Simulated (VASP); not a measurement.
# SiC (F-43m) in VASP: notebook

The runs below take SiC through single point, relaxation of cell and atoms, with r2SCAN.

Program: VASP 6.6.1. These are calculated values, not measurements. Logs are shortened: lines on timing, memory, paths and dates and some standing lists are left out, and cuts for length are marked.

### Step 1. The cell of the first run

The structure is cubic, space group F-43m (No. 216). Conventional cell: a = 3.931 Å, b = 3.931 Å, c = 3.931 Å, α = 90.00°, β = 90.00°, γ = 90.00°. Si (site symmetry -43m) has 4 C at 1.70 Å within 2.3 Å. Within 2.3 Å of C (site symmetry -43m) lie 4 Si at 1.70 Å.

### Step 2. Single point, r2SCAN

POSCAR

```
SiC
1.0
    0.0000000000      1.9653808205      1.9653808205
    1.9653808205      0.0000000000      1.9653808205
    1.9653808205      1.9653808205      0.0000000000
Si C
1 1
Direct
    0.0000000000      0.0000000000      0.0000000000
    0.2500000000      0.2500000000      0.2500000000
```

INCAR.step1

```
SYSTEM = SiC
  PREC = Accurate
  ENCUT = 660
  ISMEAR = 0
  SIGMA = 0.02
  LREAL = .FALSE.
  LASPH = .TRUE.
  NELM = 120
  NBANDS = 11
  GGA = PE
  ALGO = Normal
  EDIFF = 1E-5
  LWAVE = .TRUE.
  LCHARG = .FALSE.
  GGA_COMPAT = .FALSE.
```

INCAR.step2

```
SYSTEM = SiC
  PREC = Accurate
  ENCUT = 660
  EDIFF = 1E-6
  ISMEAR = 0
  SIGMA = 0.02
  LREAL = .FALSE.
  LASPH = .TRUE.
  NELM = 120
  ALGO = Normal
  ISIF = 2
  LWAVE = .FALSE.
  LCHARG = .FALSE.
  METAGGA = R2SCAN
  LMIXTAU = .TRUE.
  NBANDS = 11
  ISTART = 1
  GGA_COMPAT = .FALSE.
```

KPOINTS

```
Automatic mesh
0
G
  16 16 16
  0 0 0
```

Potentials or basis: VASP PAW PBE potentials, release 64 (Si, C).

Started as:

```
> cat potpaw_PBE.64/Si/POTCAR potpaw_PBE.64/C/POTCAR > POTCAR
> cp INCAR.step1 INCAR
> mpirun -np 1 vasp_std > vasp.out
> cp INCAR.step2 INCAR
> mpirun -np 1 vasp_std > vasp.out
```

OUTCAR:

```text
SYSTEM = SiC
   PREC = Accurate
   ENCUT = 660
   EDIFF = 1E-6
   ISMEAR = 0
   LREAL = .FALSE.
   LASPH = .TRUE.
   NELM = 120
   ISIF = 2
   METAGGA = R2SCAN
   ISTART = 1

 ion  position               nearest neighbor table
   1  0.000  0.000  0.000-   2 1.70   2 1.70   2 1.70   2 1.70
   2  0.250  0.250  0.250-   1 1.70   1 1.70   1 1.70   1 1.70

  LATTYP: Found a face centered cubic cell.
 ALAT       =     3.9307616410

  Lattice vectors:

 A1 = (   0.0000000000,   1.9653808205,   1.9653808205)
 A2 = (   1.9653808205,   0.0000000000,   1.9653808205)
 A3 = (   1.9653808205,   1.9653808205,   0.0000000000)

Analysis of symmetry for initial positions (statically):
=====================================================================
 Subroutine PRICEL returns:
 Original cell was already a primitive cell.

 Routine SETGRP: Setting up the symmetry group for a
 face centered cubic supercell.

 Subroutine GETGRP returns: Found 24 space group operations
 (whereof 24 operations were pure point group operations)
 out of a pool of 48 trial point group operations.

The static configuration has the point symmetry T_d .

Analysis of symmetry for dynamics (positions and initial velocities):
=====================================================================
 Subroutine PRICEL returns:
 Original cell was already a primitive cell.

 Routine SETGRP: Setting up the symmetry group for a
 face centered cubic supercell.

 Subroutine GETGRP returns: Found 24 space group operations
 (whereof 24 operations were pure point group operations)
 out of a pool of 48 trial point group operations.

The dynamic configuration has the point symmetry T_d .

 Subroutine INISYM returns: Found 24 space group operations
 (whereof 24 operations are pure point group operations),
 and found     1 'primitive' translations

----------------------------------------------------------------------------------------

                                     Primitive cell

  volume of cell :      15.1834

  direct lattice vectors                    reciprocal lattice vectors
     0.000000000  1.965380821  1.965380821    -0.254403622  0.254403622  0.254403622
     1.965380821  0.000000000  1.965380821     0.254403622 -0.254403622  0.254403622
     1.965380821  1.965380821  0.000000000     0.254403622  0.254403622 -0.254403622

  length of vectors
     2.779468212  2.779468212  2.779468212     0.440640000  0.440640000  0.440640000

  position of ions in fractional coordinates (direct lattice)
     0.000000000  0.000000000  0.000000000
     0.250000000  0.250000000  0.250000000

  ion indices of the primitive-cell ions
   primitive index   ion index
                 1           1
                 2           2

----------------------------------------------------------------------------------------

 KPOINTS: Automatic mesh

Automatic generation of k-mesh.
 Grid dimensions read from file:
 generate k-points for:   16   16   16

 Generating k-lattice:

  Cartesian coordinates                     Fractional coordinates (reciprocal lattice)
    -0.015900226  0.015900226  0.015900226     0.062500000  0.000000000  0.000000000
     0.015900226 -0.015900226  0.015900226     0.000000000  0.062500000  0.000000000
     0.015900226  0.015900226 -0.015900226     0.000000000  0.000000000  0.062500000

  Length of vectors
     0.027540000  0.027540000  0.027540000

  Shift w.r.t. Gamma in fractional coordinates (k-lattice)
     0.000000000  0.000000000  0.000000000

 Subroutine IBZKPT returns following result:
 ===========================================

 Found    145 irreducible k-points:

 Following reciprocal coordinates:
            Coordinates               Weight
  0.000000  0.000000  0.000000      1.000000
  0.062500  0.000000  0.000000      8.000000
  0.125000  0.000000  0.000000      8.000000
  0.187500  0.000000  0.000000      8.000000
  0.250000  0.000000  0.000000      8.000000
  0.312500  0.000000  0.000000      8.000000
[... 16 lines left out ...]
 -0.125000  0.062500  0.000000     24.000000
 -0.062500  0.062500  0.000000     12.000000
 [... further k-points ...]
   k-points           NKPTS =    145   k-points in BZ     NKDIM =    145   number of bands    NBANDS=     11
   number of dos      NEDOS =    301   number of ions     NIONS =      2
   total plane-waves  NPLWV =  13824
   dimension x,y,z NGX =    24 NGY =   24 NGZ =   24
   dimension x,y,z NGXF=    48 NGYF=   48 NGZF=   48
   ions per type =               1   1
   NGX,Y,Z   is equivalent  to a cutoff of  14.35, 14.35, 14.35 a.u.
   NGXF,Y,Z  is equivalent  to a cutoff of  28.71, 28.71, 28.71 a.u.
 SYSTEM =  SiC
   PREC   = accura    normal or accurate (medium, high low for compatibility)
   ISTART =      1    job   : 0-new  1-cont  2-samecut
   ICHARG =      0    charge: 1-file 2-atom 10-const
   ISPIN  =      1    spin polarized calculation?
   LNONCOLLINEAR =      F non collinear calculations
   LSORBIT =      F    spin-orbit coupling
   LASPH  =      T    aspherical Exc in radial PAW
   ENCUT  =  660.0 eV  48.51 Ry    6.96 a.u.   5.82  5.82  5.82*2*pi/ulx,y,z
   NELM   =    120;   NELMIN=  2; NELMDL=  0     # of ELM steps
   EDIFF  = 0.1E-05   stopping-criterion for ELM
   LREAL  =      F    real-space projection
   EDIFFG = 0.1E-04   stopping-criterion for IOM
   NSW    =      0    number of steps for IOM
   IBRION =     -1    ionic relax: 0-MD 1-quasi-New 2-CG
   NFREE  =      0    steps in history (QN), initial steepest desc. (CG)
   ISIF   =      2    stress and relaxation
   ISYM   =      2    0-nonsym 1-usesym 2-fastsym
   POTIM  = 0.5000    time-step for ionic-motion
   TEBEG  =    0.0;   TEEND  =   0.0 temperature during run
   PSTRESS=    0.0 pullay stress
   NELECT =       8.0000    total number of electrons
   NUPDOWN=      -1.0000    fix difference up-down
   EMIN   =  10.00;   EMAX   =-10.00  energy-range for DOS
   EFERMI =   0.00;   METHOD = LEGACY
   ISMEAR =     0;   SIGMA  =   0.02  broadening in eV -4-tet -1-fermi 0-gaus
   EFERMI_NEDOS =   21; number of points for ismear=-14 and -15
   IALGO  =     38    algorithm
   IMIX   =      4    mixing-type and parameters
     AMIX     =   0.40;   BMIX     =  1.00
     AMIX_MAG =   1.60;   BMIX_MAG =  1.00
  volume/ion in A,a.u.               =       7.59        51.23
  Fermi-wavevector in a.u.,A,eV,Ry     =   1.322254  2.498697 23.787811  1.748355
  Thomas-Fermi vector in A             =   2.451948
   LORBIT       =      0    0 simple, 1 ext, 2 COOP (PROOUT), +10 PAW based schemes
   METAGGA = R2SCAN    functional components
   LHFCALC =     F    Hartree Fock is set to
   AEXX    =    0.0000 exact exchange contribution
   IVDW    =     0    specifies the selected vdW correction
   LEPSILON=     F    determine dielectric tensor
   LRPA    =     F    only Hartree local field effects (RPA)
 non-spin polarized calculation
 Gauss-broadening in eV      SIGMA  =   0.02
  energy-cutoff  :      660.00
  volume of cell :       15.18
 maximum number of plane-waves:       604
   NGX = 11   NGY = 11   NGZ = 11

 number of electron       8.0000000 magnetization

 Free energy of the ion-electron system (eV)
  ---------------------------------------------------
  ext. energy  EPLUGINS =         0.00000000
  ---------------------------------------------------
  free energy    TOTEN  =       -17.66651574 eV

  energy without entropy =      -17.66651574  energy(sigma->0) =      -17.66651574

 E-fermi :  12.0479     XC(G=0): -13.3825

 val. band max:       11.8220259965   @ k =  -0.0625   0.0625   0.0000
 cond. band min:      13.2864309485   @ k =   0.5000   0.5000   0.0000
 fundamental gap:      1.4644049520
 Fermi energy:        12.0478722748

 k-point     1 :       0.0000    0.0000    0.0000
  band No.  band energies     occupation
      1      -7.0239      2.00000
      2      11.8197      2.00000
      3      11.8197      2.00000
      4      11.8197      2.00000
      5      22.3734      0.00000
      6      22.3734      0.00000
      7      22.3734      0.00000
      8      22.6985      0.00000
      9      29.1599      0.00000
     10      29.1599      0.00000
     11      33.1600      0.00000

 k-point     2 :       0.0625    0.0000    0.0000
  band No.  band energies     occupation
      1      -6.9237      2.00000
      2      11.3595      2.00000
      3      11.7625      2.00000
      4      11.7625      2.00000
      5      22.2248      0.00000
      6      22.5075      0.00000
      7      22.5075      0.00000
      8      23.0897      0.00000
      9      28.5388      0.00000
     10      28.5388      0.00000
     11      32.6583      0.00000

 k-point     3 :       0.1250    0.0000    0.0000
  band No.  band energies     occupation
      1      -6.6244      2.00000
      2      10.1576      2.00000
      3      11.6083      2.00000
      4      11.6083      2.00000
      5      21.9942      0.00000
      6      22.8052      0.00000
      7      22.8052      0.00000
      8      23.8738      0.00000
      9      27.5868      0.00000
     10      27.5868      0.00000
     11      31.9390      0.00000

 k-point     4 :       0.1875    0.0000    0.0000
  band No.  band energies     occupation
      1      -6.1302      2.00000
      2       8.5391      2.00000
      3      11.3977      2.00000
      4      11.3977      2.00000
      5      21.7347      0.00000
      6      22.9279      0.00000
      7      22.9279      0.00000
      8      24.6561      0.00000
      9      27.2178      0.00000
     10      27.2178      0.00000
     11      31.5046      0.00000

 k-point     5 :       0.2500    0.0000    0.0000
  band No.  band energies     occupation
      1      -5.4493      2.00000
      2       6.7505      2.00000
      3      11.1753      2.00000
      4      11.1753      2.00000
      5      21.4899      0.00000
      6      22.5952      0.00000
      7      22.5952      0.00000
      8      25.1126      0.00000
      9      27.8155      0.00000
     10      27.8155      0.00000
     11      31.5841      0.00000
[... 211 lines left out ...]
 k-point    21 :      -0.2500    0.0625    0.0000
  band No.  band energies     occupation
      1      -5.0976      2.00000
      2       6.1920      2.00000
      3      10.4184      2.00000
      4      11.3475      2.00000
      5      21.4790      0.00000
      6      22.2906      0.00000
      7      22.5235      0.00000
      8      25.1859      0.00000
      9      27.0344      0.00000
     10      29.6241      0.00000
     11      32.3166      0.00000

 k-point    22 :      -0.1875    0.0625    0.0000
  band No.  band energies     occupation
      1      -5.8361      2.00000
      2       7.9695      2.00000
      3      10.6518      2.00000
      4      11.5808      2.00000
      5      21.7382      0.00000
      6      22.7261      0.00000
      7      23.0639      0.00000
      8      24.6241      0.00000
      9      26.1663      0.00000
     10      28.7339      0.00000
     11      32.1391      0.00000

 k-point    23 :      -0.1250    0.0625    0.0000
  band No.  band energies     occupation
      1      -6.3928      2.00000
      2       9.6085      2.00000
      3      10.9535      2.00000
      4      11.7532      2.00000
      5      21.9537      0.00000
      6      22.7579      0.00000
      7      23.1306      0.00000
      8      24.1208      0.00000
      9      26.3053      0.00000
     10      28.2925      0.00000
     11      32.5590      0.00000

 k-point    24 :      -0.0625    0.0625    0.0000
  band No.  band energies     occupation
      1      -6.7572      2.00000
      2      10.8388      2.00000
      3      11.3395      2.00000
      4      11.8220      2.00000
      5      22.0935      0.00000
      6      22.5517      0.00000
      7      22.8362      0.00000
      8      23.5552      0.00000
      9      27.2792      0.00000
     10      28.5209      0.00000
     11      33.1067      0.00000

 [... further k-points ...]

------------------------ aborting loop because EDIFF is reached ----------------------------------------

  FORCE on cell =-STRESS in cart. coord.  units (eV):
  Direction    XX          YY          ZZ          XY          YZ          ZX
  --------------------------------------------------------------------------------------
  -------------------------------------------------------------------------------------
  Total       11.7561294     11.7561294     11.7561294     -0.0000000      0.0000000      0.0000000
  in kB     1240.5229552   1240.5229552   1240.5229552     -0.0000000      0.0000000      0.0000000
  external PRESSURE =    1240.5229552 kB  Pullay stress =       0.0000000 kB

 VOLUME and BASIS-vectors are now :
 -----------------------------------------------------------------------------
  energy-cutoff  :      660.00
  volume of cell :       15.18
      direct lattice vectors                 reciprocal lattice vectors
     0.000000000  1.965380821  1.965380821    -0.254403622  0.254403622  0.254403622
     1.965380821  0.000000000  1.965380821     0.254403622 -0.254403622  0.254403622
     1.965380821  1.965380821  0.000000000     0.254403622  0.254403622 -0.254403622

 POSITION                                       TOTAL-FORCE (eV/Angst)
 -----------------------------------------------------------------------------------
      0.00000      0.00000      0.00000         0.000000      0.000000      0.000000
      0.98269      0.98269      0.98269        -0.000000     -0.000000     -0.000000
 -----------------------------------------------------------------------------------
    total drift:                               -0.000000     -0.000000     -0.000000

  FREE ENERGIE OF THE ION-ELECTRON SYSTEM (eV)
  ---------------------------------------------------
  free  energy   TOTEN  =       -17.6665157391 eV

  energy  without entropy=      -17.6665157391  energy(sigma->0) =      -17.66651574
```

Run time: 82 s. Hardware: 1 thread of Intel Xeon 8481C, shared host; peak memory 0.16 GiB.

What came out:

| Quantity | Value |
| --- | --- |
| Free energy | -17.6665 eV |
| Pressure | 124.1 GPa |
| Band gap on the k mesh | 1.46 eV (least direct gap 5.38 eV) |

Caveat: the cell stands under pressure; the PAW data sets were made with another functional, which shifts forces and pressure a little.

### Step 3. Single point, r2SCAN

This run uses another cell than the first one, of 6.49 Å³/atom.

POSCAR

```
SiC
1.0
    0.0000000000      1.8652471506      1.8652471506
    1.8652471506      0.0000000000      1.8652471506
    1.8652471506      1.8652471506      0.0000000000
Si C
1 1
Direct
    0.0000000000      0.0000000000      0.0000000000
    0.2500000000      0.2500000000      0.2500000000
```

INCAR.step1

```
ALGO = Normal
EDIFF = 1E-5
ENCUT = 660
GGA = PE
GGA_COMPAT = F
ISMEAR = 0
LASPH = T
LCHARG = F
LREAL = F
LWAVE = T
NBANDS = 11
NELM = 120
PREC = Accurate
SIGMA = 0.02
```

INCAR.step2

```
ALGO = Normal
EDIFF = 1E-6
ENCUT = 660
GGA_COMPAT = F
ISIF = 2
ISMEAR = 0
ISTART = 1
LASPH = T
LCHARG = F
LMIXTAU = T
LREAL = F
LWAVE = F
METAGGA = R2SCAN
NBANDS = 11
NELM = 120
PREC = Accurate
SIGMA = 0.02
```

KPOINTS

```
k-points
0
Gamma
  16 16 16
```

Potentials or basis: VASP PAW PBE potentials, release 64 (Si, C).

Started as:

```
> cat potpaw_PBE.64/Si/POTCAR potpaw_PBE.64/C/POTCAR > POTCAR
> cp INCAR.step1 INCAR
> mpirun -np 1 vasp_std > vasp.out
> cp INCAR.step2 INCAR
> mpirun -np 1 vasp_std > vasp.out
```

Run time: 93 s. Hardware: 1 thread of Intel Xeon 8481C, shared host; peak memory 0.16 GiB.

The run converged. Its results:

| Quantity | Value |
| --- | --- |
| Free energy | -15.1823 eV |
| Pressure | 248.5 GPa |
| Band gap on the k mesh | 1.27 eV (least direct gap 5.45 eV) |

Levels at points of the mesh, in eV from the valence-band top:
```
           k point  band 2  band 3  band 4  band 5  band 6  band 7
(0.00, 0.00, 0.00)   -0.02   -0.02   -0.02   12.24   12.24   12.24
(0.50, 0.00, 0.00)  -11.81   -1.12   -1.12   10.10   10.10   11.07
(0.50, 0.50, 0.00)   -9.94   -4.18   -4.18    1.27    7.14   21.55
```

Caveat: the cell stands under pressure; the PAW data sets were made with another functional, which shifts forces and pressure a little. A k mesh can miss the band edges.

(Part 1 of 2 ends here.)
